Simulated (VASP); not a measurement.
Write the native input for VASP 6.6.1 that does the following.

```yaml
Task: electric field gradients
Functional: PBE
Potentials_or_basis: VASP PAW PBE potentials, release 64 (Mg, Se)
Cutoff: 520 eV
k_mesh: 7 × 7 × 4
Occupations: fermi-dirac, width 0.01 eV
Spin: no spin polarisation
Dipole_correction: no
Further_INCAR_settings: ALGO = Normal; EDIFF = 1e-08; NBANDS = 16
```

The structure of MgSe lies in POSCAR:

```
MgSe
1.0
    4.1931343649      0.0000000000      0.0000000000
   -2.0965671825      3.6313608815      0.0000000000
    0.0000000000      0.0000000000      6.7709666674
Mg Se
2 2
Direct
    0.6666666667      0.3333333333      0.4983122400
    0.3333333333      0.6666666667      0.9983122400
    0.6666666667      0.3333333333      0.8766877600
    0.3333333333      0.6666666667      0.3766877600
```

These files were run (other wordings do the same):

INCAR

```
PREC = Accurate
ENCUT = 520
EDIFF = 1E-8
ISMEAR = -1
SIGMA = 0.01
LREAL = F
LASPH = T
NELM = 120
ALGO = Normal
ISIF = 2
LWAVE = F
LCHARG = F
GGA = PE
LEFG = T
NBANDS = 16
GGA_COMPAT = F
```

KPOINTS

```
Automatic mesh
0
Gamma
  7 7 4
```

Potentials or basis: VASP PAW PBE potentials, release 64 (Mg, Se).

The run is started by

```bash
$ cat potpaw_PBE.64/Mg/POTCAR potpaw_PBE.64/Se/POTCAR > POTCAR
$ mpirun -np 1 vasp_std > vasp.out
```

Results of the run:

```
Pressure                                : 2.1 GPa
Largest force                           : 0.013 eV/Å
Band gap on the k mesh                  : 2.75 eV
Largest electric field gradient by atom : Mg +0.8; Se -0.8 V/Å²
```

Caveat: without QUAD_EFG the Cq values of the log hold for a quadrupole moment of 1 mb, not for the nuclei.

It took 19 s on 1 thread of Intel(R) Xeon(R) 6975P-C (Granite Rapids), on a shared host, peak memory 0.23 GiB.
